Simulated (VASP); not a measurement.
# AlSe (F-43m) in VASP: single point with PBE

Aim: the single point of AlSe with PBE.

All numbers are computed with VASP 6.6.1; they aren't measurements. Logs are shortened: lines on timing, memory, paths and dates and some standing lists are left out, and cuts for length are marked.

**1. The cell of the first run**

Symmetry: F-43m, No. 216, cubic system. Conventional cell: a = 6.025 Å, b = 6.025 Å, c = 6.025 Å, α = 90.00°, β = 90.00°, γ = 90.00°. Within 3.4 Å of Al (site symmetry -43m) lie 4 Se at 2.61 Å. Within 3.4 Å of Se (site symmetry -43m) lie 4 Al at 2.61 Å.

**2. Single point, PBE**

File INCAR:

```
SYSTEM = AlSe
ALGO = Normal
EDIFF = 1E-6
ENCUT = 500
GGA = PE
GGA_COMPAT = .FALSE.
ISIF = 2
ISMEAR = -1
LASPH = .TRUE.
LCHARG = .FALSE.
LREAL = .FALSE.
LWAVE = .FALSE.
NBANDS = 12
NELM = 120
PREC = Accurate
SIGMA = 0.1
```

File KPOINTS:

```
k-points
0
G
  10 10 10
  0 0 0
```

File POSCAR:

```
AlSe
1.0
    0.0000000000      3.0122550000      3.0122550000
    3.0122550000      0.0000000000      3.0122550000
    3.0122550000      3.0122550000      0.0000000000
Al Se
1 1
Direct
    0.7500000000      0.7500000000      0.7500000000
    0.0000000000      0.0000000000      0.0000000000
```

Potentials or basis: VASP PAW PBE potentials, release 64 (Al, Se).

Launch:

```console
> cat potpaw_PBE.64/Al/POTCAR potpaw_PBE.64/Se/POTCAR > POTCAR
> mpirun -np 1 vasp_std > vasp.out
```

OUTCAR:

```text
SYSTEM = AlSe
   EDIFF = 1E-6
   ENCUT = 500
   GGA = PE
   ISIF = 2
   ISMEAR = -1
   LASPH = .TRUE.
   LREAL = .FALSE.
   NELM = 120
   PREC = Accurate

 ion  position               nearest neighbor table
   1  0.750  0.750  0.750-   2 2.61   2 2.61   2 2.61   2 2.61
   2  0.000  0.000  0.000-   1 2.61   1 2.61   1 2.61   1 2.61

  LATTYP: Found a face centered cubic cell.
 ALAT       =     6.0245100000

  Lattice vectors:

 A1 = (   0.0000000000,   3.0122550000,   3.0122550000)
 A2 = (   3.0122550000,   0.0000000000,   3.0122550000)
 A3 = (   3.0122550000,   3.0122550000,   0.0000000000)

Analysis of symmetry for initial positions (statically):
=====================================================================
 Subroutine PRICEL returns:
 Original cell was already a primitive cell.

 Routine SETGRP: Setting up the symmetry group for a
 face centered cubic supercell.

 Subroutine GETGRP returns: Found 24 space group operations
 (whereof 24 operations were pure point group operations)
 out of a pool of 48 trial point group operations.

The static configuration has the point symmetry T_d .

Analysis of symmetry for dynamics (positions and initial velocities):
=====================================================================
 Subroutine PRICEL returns:
 Original cell was already a primitive cell.

 Routine SETGRP: Setting up the symmetry group for a
 face centered cubic supercell.

 Subroutine GETGRP returns: Found 24 space group operations
 (whereof 24 operations were pure point group operations)
 out of a pool of 48 trial point group operations.

The dynamic configuration has the point symmetry T_d .

 Subroutine INISYM returns: Found 24 space group operations
 (whereof 24 operations are pure point group operations),
 and found     1 'primitive' translations

----------------------------------------------------------------------------------------

                                     Primitive cell

  volume of cell :      54.6645

  direct lattice vectors                    reciprocal lattice vectors
     0.000000000  3.012255000  3.012255000    -0.165988603  0.165988603  0.165988603
     3.012255000  0.000000000  3.012255000     0.165988603 -0.165988603  0.165988603
     3.012255000  3.012255000  0.000000000     0.165988603  0.165988603 -0.165988603

  length of vectors
     4.259971874  4.259971874  4.259971874     0.287500694  0.287500694  0.287500694

  position of ions in fractional coordinates (direct lattice)
     0.750000000  0.750000000  0.750000000
     0.000000000  0.000000000  0.000000000

  ion indices of the primitive-cell ions
   primitive index   ion index
                 1           1
                 2           2

----------------------------------------------------------------------------------------

 KPOINTS: k-points

Automatic generation of k-mesh.
 Grid dimensions read from file:
 generate k-points for:   10   10   10

 Generating k-lattice:

  Cartesian coordinates                     Fractional coordinates (reciprocal lattice)
    -0.016598860  0.016598860  0.016598860     0.100000000  0.000000000  0.000000000
     0.016598860 -0.016598860  0.016598860     0.000000000  0.100000000  0.000000000
     0.016598860  0.016598860 -0.016598860     0.000000000  0.000000000  0.100000000

  Length of vectors
     0.028750069  0.028750069  0.028750069

  Shift w.r.t. Gamma in fractional coordinates (k-lattice)
     0.000000000  0.000000000  0.000000000

 Subroutine IBZKPT returns following result:
 ===========================================

 Found     47 irreducible k-points:

 Following reciprocal coordinates:
            Coordinates               Weight
  0.000000  0.000000  0.000000      1.000000
  0.100000  0.000000  0.000000      8.000000
  0.200000  0.000000  0.000000      8.000000
  0.300000  0.000000  0.000000      8.000000
  0.400000  0.000000  0.000000      8.000000
  0.500000  0.000000  0.000000      4.000000
[... 16 lines left out ...]
  0.300000  0.300000  0.000000      6.000000
  0.400000  0.300000  0.000000     24.000000
 [... further k-points ...]
   k-points           NKPTS =     47   k-points in BZ     NKDIM =     47   number of bands    NBANDS=     12
   number of dos      NEDOS =    301   number of ions     NIONS =      2
   total plane-waves  NPLWV =  32768
   dimension x,y,z NGX =    32 NGY =   32 NGZ =   32
   dimension x,y,z NGXF=    64 NGYF=   64 NGZF=   64
   ions per type =               1   1
   NGX,Y,Z   is equivalent  to a cutoff of  12.49, 12.49, 12.49 a.u.
   NGXF,Y,Z  is equivalent  to a cutoff of  24.98, 24.98, 24.98 a.u.
 SYSTEM =  AlSe
   PREC   = accura    normal or accurate (medium, high low for compatibility)
   ISTART =      0    job   : 0-new  1-cont  2-samecut
   ICHARG =      2    charge: 1-file 2-atom 10-const
   ISPIN  =      1    spin polarized calculation?
   LNONCOLLINEAR =      F non collinear calculations
   LSORBIT =      F    spin-orbit coupling
   LASPH  =      T    aspherical Exc in radial PAW
   ENCUT  =  500.0 eV  36.75 Ry    6.06 a.u.   7.77  7.77  7.77*2*pi/ulx,y,z
   NELM   =    120;   NELMIN=  2; NELMDL= -5     # of ELM steps
   EDIFF  = 0.1E-05   stopping-criterion for ELM
   LREAL  =      F    real-space projection
   EDIFFG = 0.1E-04   stopping-criterion for IOM
   NSW    =      0    number of steps for IOM
   IBRION =     -1    ionic relax: 0-MD 1-quasi-New 2-CG
   NFREE  =      0    steps in history (QN), initial steepest desc. (CG)
   ISIF   =      2    stress and relaxation
   ISYM   =      2    0-nonsym 1-usesym 2-fastsym
   POTIM  = 0.5000    time-step for ionic-motion
   TEBEG  =    0.0;   TEEND  =   0.0 temperature during run
   PSTRESS=    0.0 pullay stress
   NELECT =       9.0000    total number of electrons
   NUPDOWN=      -1.0000    fix difference up-down
   EMIN   =  10.00;   EMAX   =-10.00  energy-range for DOS
   EFERMI =   0.00;   METHOD = LEGACY
   ISMEAR =    -1;   SIGMA  =   0.10  broadening in eV -4-tet -1-fermi 0-gaus
   EFERMI_NEDOS =   21; number of points for ismear=-14 and -15
   IALGO  =     38    algorithm
   IMIX   =      4    mixing-type and parameters
     AMIX     =   0.40;   BMIX     =  1.00
     AMIX_MAG =   1.60;   BMIX_MAG =  1.00
  volume/ion in A,a.u.               =      27.33       184.45
  Fermi-wavevector in a.u.,A,eV,Ry     =   0.897265  1.695584 10.953833  0.805084
  Thomas-Fermi vector in A             =   2.019827
   LORBIT       =      0    0 simple, 1 ext, 2 COOP (PROOUT), +10 PAW based schemes
   GGA     = PE    functional components
   LHFCALC =     F    Hartree Fock is set to
   AEXX    =    0.0000 exact exchange contribution
   IVDW    =     0    specifies the selected vdW correction
   LEPSILON=     F    determine dielectric tensor
   LRPA    =     F    only Hartree local field effects (RPA)
 non-spin polarized calculation
  energy-cutoff  :      500.00
  volume of cell :       54.66
 maximum number of plane-waves:      1411
   NGX = 15   NGY = 15   NGZ = 15

 number of electron       9.0000001 magnetization

 Free energy of the ion-electron system (eV)
  ---------------------------------------------------
  ext. energy  EPLUGINS =         0.00000000
  ---------------------------------------------------
  free energy    TOTEN  =        -7.62920605 eV

  energy without entropy =       -7.56693979  energy(sigma->0) =       -7.59807292

 E-fermi :   4.4126     XC(G=0):  -8.4165

 val. band max:        4.4015992013   @ k =   0.4000   0.3000   0.0000
 cond. band min:       4.4127047444   @ k =   0.4000   0.2000   0.0000
 fundamental gap:      0.0111055430
 Fermi energy:         4.4125507031

 k-point     1 :       0.0000    0.0000    0.0000
  band No.  band energies     occupation
      1     -10.6918      2.00000
      2       0.8754      2.00000
      3       0.8754      2.00000
      4       0.8754      2.00000
      5       1.7421      2.00000
      6       6.3234      0.00000
      7       6.3234      0.00000
      8       6.3234      0.00000
      9      10.4178      0.00000
     10      10.9252      0.00000
     11      10.9252      0.00000
     12      13.1522      0.00000

 k-point     2 :       0.1000    0.0000    0.0000
  band No.  band energies     occupation
      1     -10.6418      2.00000
      2      -0.0088      2.00000
      3       0.8199      2.00000
      4       0.8199      2.00000
      5       2.5321      2.00000
      6       6.2755      0.00000
      7       6.4472      0.00000
      8       6.4472      0.00000
      9      10.5775      0.00000
     10      10.5775      0.00000
     11      10.8744      0.00000
     12      12.7648      0.00000

 k-point     3 :       0.2000    0.0000    0.0000
  band No.  band energies     occupation
      1     -10.5044      2.00000
      2      -1.1342      2.00000
      3       0.6854      2.00000
      4       0.6854      2.00000
      5       3.2277      1.99999
      6       6.5244      0.00000
      7       6.7015      0.00000
      8       6.7015      0.00000
      9      10.2567      0.00000
     10      10.2567      0.00000
     11      11.3790      0.00000
     12      12.8215      0.00000
[... 286 lines left out ...]
 k-point    23 :       0.3000    0.3000    0.0000
  band No.  band energies     occupation
      1     -10.1946      2.00000
      2      -2.0972      2.00000
      3      -0.0602      2.00000
      4      -0.0602      2.00000
      5       4.4994      0.59123
      6       4.6049      0.25489
      7       8.5935      0.00000
      8       8.5935      0.00000
      9       8.7070      0.00000
     10      12.3338      0.00000
     11      13.8606      0.00000
     12      15.1673      0.00000

 k-point    24 :       0.4000    0.3000    0.0000
  band No.  band energies     occupation
      1     -10.0641      2.00000
      2      -2.4639      2.00000
      3      -0.3523      2.00000
      4      -0.1810      2.00000
      5       4.4016      1.05470
      6       4.7963      0.04218
      7       8.3256      0.00000
      8       8.9607      0.00000
      9      10.0328      0.00000
     10      12.9742      0.00000
     11      13.5084      0.00000
     12      14.6306      0.00000

 [... further k-points ...]

------------------------ aborting loop because EDIFF is reached ----------------------------------------

  FORCE on cell =-STRESS in cart. coord.  units (eV):
  Direction    XX          YY          ZZ          XY          YZ          ZX
  --------------------------------------------------------------------------------------
  -------------------------------------------------------------------------------------
  Total        0.1603016      0.1603016      0.1603016      0.0000000      0.0000000     -0.0000000
  in kB        4.6983276      4.6983276      4.6983276      0.0000000      0.0000000     -0.0000000
  external PRESSURE =       4.6983276 kB  Pullay stress =       0.0000000 kB

 VOLUME and BASIS-vectors are now :
 -----------------------------------------------------------------------------
  energy-cutoff  :      500.00
  volume of cell :       54.66
      direct lattice vectors                 reciprocal lattice vectors
     0.000000000  3.012255000  3.012255000    -0.165988603  0.165988603  0.165988603
     3.012255000  0.000000000  3.012255000     0.165988603 -0.165988603  0.165988603
     3.012255000  3.012255000  0.000000000     0.165988603  0.165988603 -0.165988603

 POSITION                                       TOTAL-FORCE (eV/Angst)
 -----------------------------------------------------------------------------------
      4.51838      4.51838      4.51838         0.000000      0.000000      0.000000
      0.00000      0.00000      0.00000        -0.000000     -0.000000     -0.000000
 -----------------------------------------------------------------------------------
    total drift:                                0.000000      0.000000      0.000000

  FREE ENERGIE OF THE ION-ELECTRON SYSTEM (eV)
  ---------------------------------------------------
  free  energy   TOTEN  =        -7.6292060465 eV

  energy  without entropy=       -7.5669397903  energy(sigma->0) =       -7.59807292
```

Wall time 16 s (1 thread of Intel Xeon 8481C, shared host); peak memory 0.19 GiB.

What came out:

```
Free energy            : -7.6292 eV
Pressure               : 0.5 GPa
Band gap on the k mesh : zero (an odd number of electrons rules out a gap without spin polarisation)
```

Caveat: an odd number of electrons without spin polarisation forces a metal; a magnetic or distorted state may lie lower.
